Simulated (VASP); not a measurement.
# BAs in VASP: single point with HSE06

Aim: the single point of BAs with HSE06.

Everything below comes from runs of VASP 6.6.1. Logs are shortened: lines on timing, memory, paths and dates and some standing lists are left out, and cuts for length are marked.

## Step 1: The cell of the first run

The cell holds a slab with vacuum, 2 atoms: a = 3.303 Å, b = 3.303 Å, c = 21.560 Å, α = 90.00°, β = 90.00°, γ = 120.00°.

## Step 2: Single point, HSE06

Contents of POSCAR:

```
BAs
1.0
    3.3030850430      0.0000000000      0.0000000000
   -1.6515425215      2.8605555581      0.0000000000
    0.0000000000      0.0000000000     21.5600000000
B As
1 1
Direct
    0.3333333333      0.6666666667      0.6533370172
    0.0000000000      0.0000000000      0.6506348136
```

Contents of INCAR.step1:

```
PREC     = Accurate       # precision mode
ENCUT    = 420            # plane-wave cutoff, eV
EDIFF    = 1E-5           # SCF threshold, eV
ISMEAR   = 0              # smearing method
SIGMA    = 0.04           # smearing width, eV
LREAL    = F              # projectors in reciprocal space
LASPH    = T              # aspherical terms in the spheres
NELM     = 120            # most SCF steps
ALGO     = Normal         # electronic algorithm
ISIF     = 2              # what is computed and relaxed
LWAVE    = T              # write WAVECAR
LDIPOL   = T            
IDIPOL   = 3            
DIPOL    = 0.5 0.5 0.652
NBANDS   = 11             # bands
GGA      = PE             # functional
GGA_COMPAT= F            
NELMDL   = -8
```

Contents of INCAR.step2:

```
PREC     = Accurate       # precision mode
ENCUT    = 420            # plane-wave cutoff, eV
EDIFF    = 1E-6           # SCF threshold, eV
ISMEAR   = 0              # smearing method
SIGMA    = 0.04           # smearing width, eV
LREAL    = F              # projectors in reciprocal space
LASPH    = T              # aspherical terms in the spheres
NELM     = 120            # most SCF steps
ALGO     = Normal         # electronic algorithm
ISIF     = 2              # what is computed and relaxed
LWAVE    = F              # write WAVECAR
LCHARG   = T              # write CHGCAR
LDIPOL   = T            
IDIPOL   = 3            
DIPOL    = 0.5 0.5 0.652
GGA      = PE             # functional
LHFCALC  = T              # exact exchange
HFSCREEN = 0.2079         # screening, 1/A
PRECFOCK = Normal       
LELF     = T              # ELF
LVHAR    = T            
LVACPOTAV= T            
NBANDS   = 11             # bands
ISTART   = 1            
GGA_COMPAT= F
```

Contents of KPOINTS:

```
Automatic mesh
0
Gamma
  6 6 1
```

Potentials or basis: VASP PAW PBE potentials, release 64 (B, As).

On the command line:

```console
> cat potpaw_PBE.64/B/POTCAR potpaw_PBE.64/As/POTCAR > POTCAR
> cp INCAR.step1 INCAR
> mpirun -np 1 vasp_std > vasp.out
> cp INCAR.step2 INCAR
> mpirun -np 1 vasp_std > vasp.out
```

OUTCAR:

```text
PREC = Accurate
   ENCUT = 420
   EDIFF = 1E-6
   ISMEAR = 0
   LREAL = F
   LASPH = T
   NELM = 120
   ISIF = 2
   GGA = PE
   LHFCALC = T
   HFSCREEN = 0.2079
   PRECFOCK = Normal
   ISTART = 1

 ion  position               nearest neighbor table
   1  0.333  0.667  0.653-   2 1.91   2 1.91   2 1.91
   2  0.000  0.000  0.651-   1 1.91   1 1.91   1 1.91

  LATTYP: Found a hexagonal cell.
 ALAT       =     3.3030850430
 C/A-ratio  =     6.5272312760

  Lattice vectors:

 A1 = (   3.3030850430,   0.0000000000,   0.0000000000)
 A2 = (  -1.6515425215,   2.8605555581,   0.0000000000)
 A3 = (   0.0000000000,   0.0000000000,  21.5600000000)

Analysis of symmetry for initial positions (statically):
=====================================================================
 Subroutine PRICEL returns:
 Original cell was already a primitive cell.

 Routine SETGRP: Setting up the symmetry group for a
 hexagonal supercell.

 Subroutine GETGRP returns: Found  6 space group operations
 (whereof  6 operations were pure point group operations)
 out of a pool of 24 trial point group operations.

The static configuration has the point symmetry C_3v.

Analysis of symmetry for dynamics (positions and initial velocities):
=====================================================================
 Subroutine PRICEL returns:
 Original cell was already a primitive cell.

 Routine SETGRP: Setting up the symmetry group for a
 hexagonal supercell.

 Subroutine GETGRP returns: Found  6 space group operations
 (whereof  6 operations were pure point group operations)
 out of a pool of 24 trial point group operations.

The dynamic configuration has the point symmetry C_3v.

 Subroutine INISYM returns: Found  6 space group operations
 (whereof  6 operations are pure point group operations),
 and found     1 'primitive' translations

----------------------------------------------------------------------------------------

                                     Primitive cell

  volume of cell :     203.7131

  direct lattice vectors                    reciprocal lattice vectors
     3.303085043  0.000000000  0.000000000     0.302747276  0.174791221  0.000000000
    -1.651542521  2.860555558  0.000000000     0.000000000  0.349582443  0.000000000
     0.000000000  0.000000000 21.560000000     0.000000000  0.000000000  0.046382189

  length of vectors
     3.303085043  3.303085043 21.560000000     0.349582443  0.349582443  0.046382189

  position of ions in fractional coordinates (direct lattice)
     0.333333333  0.666666667  0.653337017
     0.000000000  0.000000000  0.650634814

  ion indices of the primitive-cell ions
   primitive index   ion index
                 1           1
                 2           2

----------------------------------------------------------------------------------------

 KPOINTS: Automatic mesh

Automatic generation of k-mesh.
 Grid dimensions read from file:
 generate k-points for:    6    6    1

 Generating k-lattice:

  Cartesian coordinates                     Fractional coordinates (reciprocal lattice)
     0.050457879  0.029131870  0.000000000     0.166666667  0.000000000  0.000000000
     0.000000000  0.058263740  0.000000000     0.000000000  0.166666667  0.000000000
     0.000000000  0.000000000  0.046382189     0.000000000  0.000000000  1.000000000

  Length of vectors
     0.058263740  0.058263740  0.046382189

  Shift w.r.t. Gamma in fractional coordinates (k-lattice)
     0.000000000  0.000000000  0.000000000

 Subroutine IBZKPT returns following result:
 ===========================================

 Found      7 irreducible k-points:

 Following reciprocal coordinates:
            Coordinates               Weight
  0.000000  0.000000  0.000000      1.000000
  0.166667  0.000000  0.000000      6.000000
  0.333333  0.000000  0.000000      6.000000
  0.500000  0.000000  0.000000      3.000000
  0.166667  0.166667  0.000000      6.000000
  0.333333  0.166667  0.000000     12.000000
  0.333333  0.333333  0.000000      2.000000
   k-points           NKPTS =      7   k-points in BZ     NKDIM =     36   number of bands    NBANDS=     11
   number of dos      NEDOS =    301   number of ions     NIONS =      2
   total plane-waves  NPLWV =  82944
   dimension x,y,z NGX =    24 NGY =   24 NGZ =  144
   dimension x,y,z NGXF=    48 NGYF=   48 NGZF=  288
   ions per type =               1   1
   NGX,Y,Z   is equivalent  to a cutoff of  12.08, 12.08, 11.10 a.u.
   NGXF,Y,Z  is equivalent  to a cutoff of  24.16, 24.16, 22.21 a.u.
 SYSTEM =  unknown system
   PREC   = accura    normal or accurate (medium, high low for compatibility)
   ISTART =      1    job   : 0-new  1-cont  2-samecut
   ICHARG =      0    charge: 1-file 2-atom 10-const
   ISPIN  =      1    spin polarized calculation?
   LNONCOLLINEAR =      F non collinear calculations
   LSORBIT =      F    spin-orbit coupling
   LASPH  =      T    aspherical Exc in radial PAW
   ENCUT  =  420.0 eV  30.87 Ry    5.56 a.u.   5.52  5.52 36.03*2*pi/ulx,y,z
   NELM   =    120;   NELMIN=  2; NELMDL=  0     # of ELM steps
   EDIFF  = 0.1E-05   stopping-criterion for ELM
   LREAL  =      F    real-space projection
   EDIFFG = 0.1E-04   stopping-criterion for IOM
   NSW    =      0    number of steps for IOM
   IBRION =     -1    ionic relax: 0-MD 1-quasi-New 2-CG
   NFREE  =      0    steps in history (QN), initial steepest desc. (CG)
   ISIF   =      2    stress and relaxation
   ISYM   =      3    0-nonsym 1-usesym 2-fastsym
   POTIM  = 0.5000    time-step for ionic-motion
   TEBEG  =    0.0;   TEEND  =   0.0 temperature during run
   PSTRESS=    0.0 pullay stress
   NELECT =       8.0000    total number of electrons
   NUPDOWN=      -1.0000    fix difference up-down
   EMIN   =  10.00;   EMAX   =-10.00  energy-range for DOS
   EFERMI =   0.00;   METHOD = LEGACY
   ISMEAR =     0;   SIGMA  =   0.04  broadening in eV -4-tet -1-fermi 0-gaus
   EFERMI_NEDOS =   21; number of points for ismear=-14 and -15
   IALGO  =     38    algorithm
   IMIX   =      1    mixing-type and parameters
     AMIX     =   0.40;   BMIX     =  1.00
     AMIX_MAG =   1.60;   BMIX_MAG =  1.00
  volume/ion in A,a.u.               =     101.86       687.36
  Fermi-wavevector in a.u.,A,eV,Ry     =   0.556457  1.051552  4.212973  0.309645
  Thomas-Fermi vector in A             =   1.590632
   LORBIT       =      0    0 simple, 1 ext, 2 COOP (PROOUT), +10 PAW based schemes
   GGA     = PE    functional components
   LHFCALC =     T    Hartree Fock is set to
   PRECFOCK=normal    Normal, Fast or Accurate (Low or Medium for compatibility)
   ENCUT4O =  -1.0   cutoff for four orbital integrals eV
   NKREDX  =     1    reduce k-point grid by
   NKREDY  =     1    reduce k-point grid by
   NKREDZ  =     1    reduce k-point grid by
   AEXX    =    0.2500 exact exchange contribution
   HFSCREEN=    0.2079 screening length (either q_TF or 0.3 A-1)
   HFSCREENC=   0.2079 screening length for correlation (either q_TF or 0.3 A-1)
   ENCUTFOCK=  -1.0 apply spherical cutoff to Coloumb kernel
   IVDW    =     0    specifies the selected vdW correction
   LEPSILON=     F    determine dielectric tensor
   LRPA    =     F    only Hartree local field effects (RPA)
 non-spin polarized calculation
 Gauss-broadening in eV      SIGMA  =   0.04
  energy-cutoff  :      420.00
  volume of cell :      203.71
 maximum number of plane-waves:      4057
 NGX is ok and might be reduce to    24
  NGX = 18; NGY = 18; NGZ =112

 number of electron       8.0000001 magnetization

 dipolmoment           0.000000      0.000000      0.002656 electrons x Angstroem

 Free energy of the ion-electron system (eV)
  ---------------------------------------------------
  ext. energy  EPLUGINS =         0.00000000
  ---------------------------------------------------
  free energy    TOTEN  =       -12.32283734 eV

  energy without entropy =      -12.32283734  energy(sigma->0) =      -12.32283734

 E-fermi :  -3.4970     XC(G=0):  -1.6658

 val. band max:       -3.6725065300   @ k =   0.3333   0.3333   0.0000
 cond. band min:      -2.5663941699   @ k =   0.3333   0.3333   0.0000
 fundamental gap:      1.1061123600
 Fermi energy:        -3.4969629682

 k-point     1 :       0.0000    0.0000    0.0000
  band No.  band energies     occupation
      1     -19.4996      2.00000
      2      -8.4978      2.00000
      3      -5.5224      2.00000
      4      -5.5224      2.00000
      5       0.3021      0.00000
      6       1.3465      0.00000
      7       1.5764      0.00000
      8       1.9765      0.00000
      9       2.1771      0.00000
     10       2.1771      0.00000
     11       2.4331      0.00000

 k-point     2 :       0.1667    0.0000    0.0000
  band No.  band energies     occupation
      1     -19.0471      2.00000
      2      -7.9701      2.00000
      3      -7.7182      2.00000
      4      -6.3296      2.00000
      5       0.7882      0.00000
      6       1.1633      0.00000
      7       1.8450      0.00000
      8       2.0897      0.00000
      9       2.9223      0.00000
     10       3.2397      0.00000
     11       3.8587      0.00000

 k-point     3 :       0.3333    0.0000    0.0000
  band No.  band energies     occupation
      1     -17.7680      2.00000
      2     -11.2085      2.00000
      3      -7.4758      2.00000
      4      -6.4587      2.00000
      5       0.1379      0.00000
      6       0.4509      0.00000
      7       2.3206      0.00000
      8       3.3659      0.00000
      9       3.6198      0.00000
     10       4.4485      0.00000
     11       4.7706      0.00000

 k-point     4 :       0.5000    0.0000    0.0000
  band No.  band energies     occupation
      1     -16.5530      2.00000
      2     -13.2578      2.00000
      3      -7.9261      2.00000
      4      -4.9512      2.00000
      5      -1.8028      0.00000
      6      -0.2100      0.00000
      7       4.4801      0.00000
      8       5.0205      0.00000
      9       5.6357      0.00000
     10       5.8913      0.00000
     11       6.1501      0.00000

 k-point     5 :       0.1667    0.1667    0.0000
  band No.  band energies     occupation
      1     -18.1733      2.00000
      2      -9.9240      2.00000
      3      -7.9846      2.00000
      4      -6.9387      2.00000
      5       1.4379      0.00000
      6       1.8774      0.00000
      7       2.1925      0.00000
      8       2.8470      0.00000
      9       3.1094      0.00000
     10       3.6823      0.00000
     11       3.9317      0.00000

 k-point     6 :       0.3333    0.1667    0.0000
  band No.  band energies     occupation
      1     -16.7050      2.00000
      2     -12.4773      2.00000
      3      -9.2531      2.00000
      4      -5.1136      2.00000
      5      -1.2231      0.00000
      6       2.0129      0.00000
      7       3.7725      0.00000
      8       4.3390      0.00000
      9       5.1403      0.00000
     10       5.2902      0.00000
     11       5.9602      0.00000

 k-point     7 :       0.3333    0.3333    0.0000
  band No.  band energies     occupation
      1     -15.9087      2.00000
      2     -12.8528      2.00000
      3     -10.7507      2.00000
      4      -3.6725      2.00000
      5      -2.5664      0.00000
      6       3.2803      0.00000
      7       4.3213      0.00000
      8       5.7106      0.00000
      9       6.3528      0.00000
     10       6.8533      0.00000
     11       7.3599      0.00000

------------------------ aborting loop because EDIFF is reached ----------------------------------------

  FORCE on cell =-STRESS in cart. coord.  units (eV):
  Direction    XX          YY          ZZ          XY          YZ          ZX
  --------------------------------------------------------------------------------------
  -------------------------------------------------------------------------------------
  Total        2.0378016      2.0378016     -0.0354819      0.0000000      0.0000000      0.0000000
  in kB       16.0270496     16.0270496     -0.2790604      0.0000000      0.0000000      0.0000000
  external PRESSURE =      10.5916796 kB  Pullay stress =       0.0000000 kB

 VOLUME and BASIS-vectors are now :
 -----------------------------------------------------------------------------
  energy-cutoff  :      420.00
  volume of cell :      203.71
      direct lattice vectors                 reciprocal lattice vectors
     3.303085043  0.000000000  0.000000000     0.302747276  0.174791221  0.000000000
    -1.651542521  2.860555558  0.000000000     0.000000000  0.349582443  0.000000000
     0.000000000  0.000000000 21.560000000     0.000000000  0.000000000  0.046382189

 POSITION                                       TOTAL-FORCE (eV/Angst)
 -----------------------------------------------------------------------------------
     -0.00000      1.90704     14.08595         0.000000      0.000000     -0.066640
      0.00000      0.00000     14.02769        -0.000000     -0.000000      0.066640
 -----------------------------------------------------------------------------------
    total drift:                               -0.000000      0.000000     -0.000030

  FREE ENERGIE OF THE ION-ELECTRON SYSTEM (eV)
  ---------------------------------------------------
  free  energy   TOTEN  =       -12.3228373398 eV

  energy  without entropy=      -12.3228373398  energy(sigma->0) =      -12.32283734

 vacuum level on the upper side and lower side of the slab         1.432         1.383
```

Wall time 5.1 min (1 thread of Intel Xeon 8259CL, shared host); peak memory 0.38 GiB.

What came out:

```yaml
Free_energy: -12.3228 eV
Largest_force: 0.067 eV/Å
Band_gap_on_the_k_mesh: 1.11 eV
```

Forces in eV/Å, atoms in the order of the input:
```
B    0.000  0.000 -0.067
As   0.000  0.000  0.067
```

Caveat: the PAW data sets were made with another functional, which shifts forces and pressure a little.
